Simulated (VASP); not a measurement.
# SiC (P6_3mc) in VASP: notebook

SiC is run at these levels: PBE; tasks: single point.

Everything below comes from runs of VASP 6.6.1. Logs are shortened: lines on timing, memory, paths and dates and some standing lists are left out, and cuts for length are marked.

**1. The cell of the first run**

It takes space group P6_3mc (No. 186, hexagonal). Conventional cell: a = 3.076 Å, b = 3.076 Å, c = 10.071 Å, α = 90.00°, β = 90.00°, γ = 120.00°. Within 2.5 Å of Si (site symmetry 3m) lie 4 C at 1.88 to 1.89 Å. Si (site symmetry 3m) has 4 C at 1.88 to 1.89 Å within 2.5 Å. Within 2.5 Å of C (site symmetry 3m) lie 4 Si at 1.88 to 1.89 Å. Within 2.5 Å of C (site symmetry 3m) lie 4 Si at 1.88 to 1.89 Å.

**2. Single point, PBE**

INCAR

```
SYSTEM = SiC
ALGO     = Normal         ! electronic algorithm
EDIFF    = 1E-6           ! SCF threshold, eV
ENCUT    = 600            ! plane-wave cutoff, eV
GGA      = PE             ! functional
GGA_COMPAT= .FALSE.      
ISIF     = 2              ! what is computed and relaxed
ISMEAR   = 0              ! smearing method
LASPH    = .TRUE.         ! aspherical terms in the spheres
LCHARG   = .FALSE.        ! write CHGCAR
LREAL    = .FALSE.        ! projectors in reciprocal space
LWAVE    = .FALSE.        ! write WAVECAR
NBANDS   = 26             ! bands
NELM     = 120            ! most SCF steps
PREC     = Accurate       ! precision mode
SIGMA    = 0.1            ! smearing width, eV
```

KPOINTS

```
k-points
0
G
  6 6 2
  0 0 0
```

POSCAR

```
SiC
1.0
    3.0756941500      0.0000000000      0.0000000000
   -1.5378470700      2.6636292700      0.0000000000
    0.0000000000      0.0000000000     10.0706464800
Si C
4 4
Direct
    0.6666666700      0.3333333300      0.9378419800
    0.3333333300      0.6666666700      0.4378419800
    0.0000000000      0.0000000000      0.6878943800
    0.0000000000      0.0000000000      0.1878943800
    0.6666666700      0.3333333300      0.7498025900
    0.3333333300      0.6666666700      0.2498025900
    0.0000000000      0.0000000000      0.5004600500
    0.0000000000      0.0000000000      0.0004600500
```

Potentials or basis: VASP PAW PBE potentials, release 64 (Si, C).

Command:

```sh
cat potpaw_PBE.64/Si/POTCAR potpaw_PBE.64/C/POTCAR > POTCAR
mpirun -np 1 vasp_std > vasp.out
```

OUTCAR:

```text
SYSTEM = SiC
   EDIFF = 1E-6
   ENCUT = 600
   GGA = PE
   ISIF = 2
   ISMEAR = 0
   LASPH = .TRUE.
   LREAL = .FALSE.
   NELM = 120
   PREC = Accurate

 ion  position               nearest neighbor table
   1  0.667  0.333  0.938-   8 1.88   8 1.88   8 1.88   5 1.89   3 3.08   3 3.08   3 3.08   4 3.08
                             4 3.08   4 3.08
   2  0.333  0.667  0.438-   7 1.88   7 1.88   7 1.88   6 1.89   4 3.08   4 3.08   4 3.08   3 3.08
                             3 3.08   3 3.08
   3  0.000  0.000  0.688-   5 1.88   5 1.88   5 1.88   7 1.89   1 3.08   1 3.08   1 3.08   2 3.08
                             2 3.08   2 3.08
   4  0.000  0.000  0.188-   6 1.88   6 1.88   6 1.88   8 1.89   2 3.08   2 3.08   2 3.08   1 3.08
                             1 3.08   1 3.08
   5  0.667  0.333  0.750-   3 1.88   3 1.88   3 1.88   1 1.89
   6  0.333  0.667  0.250-   4 1.88   4 1.88   4 1.88   2 1.89
   7  0.000  0.000  0.500-   2 1.88   2 1.88   2 1.88   3 1.89
   8  0.000  0.000  0.000-   1 1.88   1 1.88   1 1.88   4 1.89

  LATTYP: Found a hexagonal cell.
 ALAT       =     3.0756941500
 C/A-ratio  =     3.2742678527

  Lattice vectors:

 A1 = (   3.0756941500,   0.0000000000,   0.0000000000)
 A2 = (  -1.5378470700,   2.6636292700,   0.0000000000)
 A3 = (   0.0000000000,   0.0000000000,  10.0706464800)

Analysis of symmetry for initial positions (statically):
=====================================================================
 Subroutine PRICEL returns:
 Original cell was already a primitive cell.

 Routine SETGRP: Setting up the symmetry group for a
 hexagonal supercell.

 Subroutine GETGRP returns: Found 12 space group operations
 (whereof  6 operations were pure point group operations)
 out of a pool of 24 trial point group operations.

The static configuration has the point symmetry C_3v.
 The point group associated with its full space group is C_6v.

Analysis of symmetry for dynamics (positions and initial velocities):
=====================================================================
 Subroutine PRICEL returns:
 Original cell was already a primitive cell.

 Routine SETGRP: Setting up the symmetry group for a
 hexagonal supercell.

 Subroutine GETGRP returns: Found 12 space group operations
 (whereof  6 operations were pure point group operations)
 out of a pool of 24 trial point group operations.

The dynamic configuration has the point symmetry C_3v.
 The point group associated with its full space group is C_6v.

 Subroutine INISYM returns: Found 12 space group operations
 (whereof  6 operations are pure point group operations),
 and found     1 'primitive' translations

----------------------------------------------------------------------------------------

                                     Primitive cell

  volume of cell :      82.5039

  direct lattice vectors                    reciprocal lattice vectors
     3.075694150  0.000000000  0.000000000     0.325129857  0.187713810  0.000000000
    -1.537847070  2.663629270  0.000000000     0.000000000  0.375427621  0.000000000
     0.000000000  0.000000000 10.070646480     0.000000000  0.000000000  0.099298491

  length of vectors
     3.075694150  3.075694149 10.070646480     0.375427621  0.375427621  0.099298491

  position of ions in fractional coordinates (direct lattice)
     0.666666670  0.333333330  0.937841980
     0.333333330  0.666666670  0.437841980
     0.000000000  0.000000000  0.687894380
     0.000000000  0.000000000  0.187894380
     0.666666670  0.333333330  0.749802590
     0.333333330  0.666666670  0.249802590
     0.000000000  0.000000000  0.500460050
     0.000000000  0.000000000  0.000460050

  ion indices of the primitive-cell ions
   primitive index   ion index
                 1           1
                 2           2
                 3           3
                 4           4
                 5           5
                 6           6
                 7           7
                 8           8

----------------------------------------------------------------------------------------

 KPOINTS: k-points

Automatic generation of k-mesh.
 Grid dimensions read from file:
 generate k-points for:    6    6    2

 Generating k-lattice:

  Cartesian coordinates                     Fractional coordinates (reciprocal lattice)
     0.054188310  0.031285635  0.000000000     0.166666667  0.000000000  0.000000000
     0.000000000  0.062571270  0.000000000     0.000000000  0.166666667  0.000000000
     0.000000000  0.000000000  0.049649246     0.000000000  0.000000000  0.500000000

  Length of vectors
     0.062571270  0.062571270  0.049649246

  Shift w.r.t. Gamma in fractional coordinates (k-lattice)
     0.000000000  0.000000000  0.000000000

 Subroutine IBZKPT returns following result:
 ===========================================

 Found     14 irreducible k-points:

 Following reciprocal coordinates:
            Coordinates               Weight
  0.000000  0.000000  0.000000      1.000000
  0.166667  0.000000  0.000000      6.000000
  0.333333  0.000000  0.000000      6.000000
  0.500000  0.000000  0.000000      3.000000
  0.166667  0.166667  0.000000      6.000000
  0.333333  0.166667  0.000000     12.000000
  0.333333  0.333333  0.000000      2.000000
  0.000000  0.000000  0.500000      1.000000
  0.166667  0.000000  0.500000      6.000000
  0.333333  0.000000  0.500000      6.000000
  0.500000  0.000000  0.500000      3.000000
  0.166667  0.166667  0.500000      6.000000
  0.333333  0.166667  0.500000     12.000000
  0.333333  0.333333  0.500000      2.000000
   k-points           NKPTS =     14   k-points in BZ     NKDIM =     14   number of bands    NBANDS=     26
   number of dos      NEDOS =    301   number of ions     NIONS =      8
   total plane-waves  NPLWV =  62720
   dimension x,y,z NGX =    28 NGY =   28 NGZ =   80
   dimension x,y,z NGXF=    56 NGYF=   56 NGZF=  160
   ions per type =               4   4
   NGX,Y,Z   is equivalent  to a cutoff of  15.13, 15.13, 13.21 a.u.
   NGXF,Y,Z  is equivalent  to a cutoff of  30.27, 30.27, 26.41 a.u.
 SYSTEM =  SiC
   PREC   = accura    normal or accurate (medium, high low for compatibility)
   ISTART =      0    job   : 0-new  1-cont  2-samecut
   ICHARG =      2    charge: 1-file 2-atom 10-const
   ISPIN  =      1    spin polarized calculation?
   LNONCOLLINEAR =      F non collinear calculations
   LSORBIT =      F    spin-orbit coupling
   LASPH  =      T    aspherical Exc in radial PAW
   ENCUT  =  600.0 eV  44.10 Ry    6.64 a.u.   6.14  6.14 20.11*2*pi/ulx,y,z
   NELM   =    120;   NELMIN=  2; NELMDL= -5     # of ELM steps
   EDIFF  = 0.1E-05   stopping-criterion for ELM
   LREAL  =      F    real-space projection
   EDIFFG = 0.1E-04   stopping-criterion for IOM
   NSW    =      0    number of steps for IOM
   IBRION =     -1    ionic relax: 0-MD 1-quasi-New 2-CG
   NFREE  =      0    steps in history (QN), initial steepest desc. (CG)
   ISIF   =      2    stress and relaxation
   ISYM   =      2    0-nonsym 1-usesym 2-fastsym
   POTIM  = 0.5000    time-step for ionic-motion
   TEBEG  =    0.0;   TEEND  =   0.0 temperature during run
   PSTRESS=    0.0 pullay stress
   NELECT =      32.0000    total number of electrons
   NUPDOWN=      -1.0000    fix difference up-down
   EMIN   =  10.00;   EMAX   =-10.00  energy-range for DOS
   EFERMI =   0.00;   METHOD = LEGACY
   ISMEAR =     0;   SIGMA  =   0.10  broadening in eV -4-tet -1-fermi 0-gaus
   EFERMI_NEDOS =   21; number of points for ismear=-14 and -15
   IALGO  =     38    algorithm
   IMIX   =      4    mixing-type and parameters
     AMIX     =   0.40;   BMIX     =  1.00
     AMIX_MAG =   1.60;   BMIX_MAG =  1.00
  volume/ion in A,a.u.               =      10.31        69.60
  Fermi-wavevector in a.u.,A,eV,Ry     =   1.193897  2.256138 19.393597  1.425389
  Thomas-Fermi vector in A             =   2.329900
   LORBIT       =      0    0 simple, 1 ext, 2 COOP (PROOUT), +10 PAW based schemes
   GGA     = PE    functional components
   LHFCALC =     F    Hartree Fock is set to
   AEXX    =    0.0000 exact exchange contribution
   IVDW    =     0    specifies the selected vdW correction
   LEPSILON=     F    determine dielectric tensor
   LRPA    =     F    only Hartree local field effects (RPA)
 non-spin polarized calculation
 Gauss-broadening in eV      SIGMA  =   0.10
  energy-cutoff  :      600.00
  volume of cell :       82.50
 maximum number of plane-waves:      2790
 NGX is ok and might be reduce to    28

 number of electron      32.0000001 magnetization

 Free energy of the ion-electron system (eV)
  ---------------------------------------------------
  ext. energy  EPLUGINS =         0.00000000
  ---------------------------------------------------
  free energy    TOTEN  =       -60.21467889 eV

  energy without entropy =      -60.21467889  energy(sigma->0) =      -60.21467889

 E-fermi :   8.6440     XC(G=0): -11.3661

 val. band max:        8.2140920310   @ k =   0.0000   0.0000   0.0000
 cond. band min:      10.4372303780   @ k =   0.5000   0.0000   0.0000
 fundamental gap:      2.2231383470
 Fermi energy:         8.6440312815

 k-point     1 :       0.0000    0.0000    0.0000
  band No.  band energies     occupation
      1      -7.2937      2.00000
      2      -6.1138      2.00000
      3      -6.0771      2.00000
      4      -3.7165      2.00000
      5      -0.4157      2.00000
      6       3.8255      2.00000
[... 18 lines left out ...]
     25      15.6259      0.00000
     26      16.2842      0.00000

 k-point     2 :       0.1667    0.0000    0.0000
  band No.  band energies     occupation
      1      -6.8129      2.00000
      2      -5.6503      2.00000
      3      -5.6111      2.00000
      4      -3.3172      2.00000
      5       0.0190      2.00000
      6       3.8424      2.00000
[... 18 lines left out ...]
     25      16.2692      0.00000
[... 318 lines left out ...]
     25      16.9866      0.00000
     26      16.9866      0.00000

 k-point    14 :       0.3333    0.3333    0.5000
  band No.  band energies     occupation
      1      -2.6825      2.00000
      2      -2.6825      2.00000
      3      -2.6056      2.00000
      4      -2.6056      2.00000
      5       0.8397      2.00000
      6       0.8397      2.00000
[... 18 lines left out ...]
     25      18.5138      0.00000
     26      18.5962      0.00000

------------------------ aborting loop because EDIFF is reached ----------------------------------------

  FORCE on cell =-STRESS in cart. coord.  units (eV):
  Direction    XX          YY          ZZ          XY          YZ          ZX
  --------------------------------------------------------------------------------------
  -------------------------------------------------------------------------------------
  Total        1.9687926      1.9687926      1.8328932      0.0000000      0.0000000      0.0000000
  in kB       38.2328158     38.2328159     35.5937272      0.0000001      0.0000000      0.0000000
  external PRESSURE =      37.3531196 kB  Pullay stress =       0.0000000 kB

 VOLUME and BASIS-vectors are now :
 -----------------------------------------------------------------------------
  energy-cutoff  :      600.00
  volume of cell :       82.50
      direct lattice vectors                 reciprocal lattice vectors
     3.075694150  0.000000000  0.000000000     0.325129857  0.187713810  0.000000000
    -1.537847070  2.663629270  0.000000000     0.000000000  0.375427621  0.000000000
     0.000000000  0.000000000 10.070646480     0.000000000  0.000000000  0.099298491

 POSITION                                       TOTAL-FORCE (eV/Angst)
 -----------------------------------------------------------------------------------
      1.53785      0.88788      9.44468        -0.000000     -0.000000      0.001590
     -0.00000      1.77575      4.40935        -0.000000      0.000000      0.001590
      0.00000      0.00000      6.92754         0.000000     -0.000000      0.005774
      0.00000      0.00000      1.89222        -0.000000      0.000000      0.005774
      1.53785      0.88788      7.55100         0.000000      0.000000     -0.001444
     -0.00000      1.77575      2.51567        -0.000000      0.000000     -0.001444
      0.00000      0.00000      5.03996         0.000000     -0.000000     -0.005920
      0.00000      0.00000      0.00463        -0.000000      0.000000     -0.005920
 -----------------------------------------------------------------------------------
    total drift:                                0.000000      0.000000      0.000081

  FREE ENERGIE OF THE ION-ELECTRON SYSTEM (eV)
  ---------------------------------------------------
  free  energy   TOTEN  =       -60.2146788914 eV

  energy  without entropy=      -60.2146788914  energy(sigma->0) =      -60.21467889
```

Wall time 34 s (1 thread of Intel Xeon 8481C, shared host); peak memory 0.23 GiB.

What came out:

```yaml
Free_energy: -60.2147 eV
Pressure: 3.7 GPa
Largest_force: 0.006 eV/Å
Band_gap_on_the_k_mesh: 2.22 eV (least direct gap 3.35 eV)
```

Forces in eV/Å, atoms in the order of the input:
```
Si   0.000  0.000  0.002
Si   0.000  0.000  0.002
Si   0.000  0.000  0.006
Si   0.000  0.000  0.006
C    0.000  0.000 -0.001
C    0.000  0.000 -0.001
C    0.000  0.000 -0.006
C    0.000  0.000 -0.006
```

Stress tensor (GPa, compression positive):
```
3.82 0.00 0.00
0.00 3.82 0.00
0.00 0.00 3.56
```

Caveat: the cell stands under pressure. A k mesh can miss the band edges.

**3. Single point, PBE**

This run uses another cell than the first one, of 10.50 Å³/atom.

INCAR

```
PREC = Accurate
ENCUT = 600
EDIFF = 1E-6
ISMEAR = 0
SIGMA = 0.01
LREAL = F
LASPH = T
NELM = 120
ALGO = Normal
ISIF = 2
LWAVE = F
LCHARG = T
GGA = PE
LELF = T
LVHAR = T
NBANDS = 26
GGA_COMPAT = F
```

KPOINTS

```
Automatic mesh
0
Gamma
  12 12 4
```

POSCAR

```
SiC
1.0
    3.0941201827     -0.0000000029      0.0000000000
   -1.5470600888      2.6795866820      0.0000000000
    0.0000000000      0.0000000000     10.1293391947
Si C
4 4
Direct
    0.6666666667      0.3333333333      0.9378441882
    0.3333333333      0.6666666667      0.4378441882
    0.0000000000      0.0000000000      0.6878995562
    0.0000000000      0.0000000000      0.1878995562
    0.6666666667      0.3333333333      0.7498074459
    0.3333333333      0.6666666667      0.2498074459
    0.0000000000      0.0000000000      0.5004478097
    0.0000000000      0.0000000000      0.0004478097
```

Potentials or basis: VASP PAW PBE potentials, release 64 (Si, C).

Command:

```sh
cat potpaw_PBE.64/Si/POTCAR potpaw_PBE.64/C/POTCAR > POTCAR
mpirun -np 1 vasp_std > vasp.out
```

Run time: 2.4 min. Hardware: 1 thread of Intel Xeon 8481C, shared host; peak memory 0.3 GiB.

Results (log left out):

| Quantity | Value |
| --- | --- |
| Free energy | -60.2545 eV |
| Pressure | -0.2 GPa |
| Band gap on the k mesh | 2.22 eV (least direct gap 3.34 eV) |

Levels at points of the mesh, in eV from the valence-band top:
```
           k point  band 12  band 13  band 14  band 15  band 16  band 17  band 18  band 19  band 20  band 21
(0.00, 0.00, 0.00)    -0.58    -0.58    -0.05     0.00     0.00     4.96     5.54     6.12     6.18     6.88
(0.50, 0.00, 0.00)    -2.37    -2.34    -2.20    -1.56    -1.12     2.22     2.34     4.18     4.66     5.23
(0.00, 0.00, 0.50)    -1.04    -0.21    -0.21    -0.21    -0.21     5.17     5.17     6.61     6.61     6.98
(0.50, 0.00, 0.50)    -2.99    -2.48    -2.48    -1.54    -1.54     2.63     2.63     4.17     4.17     6.01
```

A k mesh can miss the band edges.
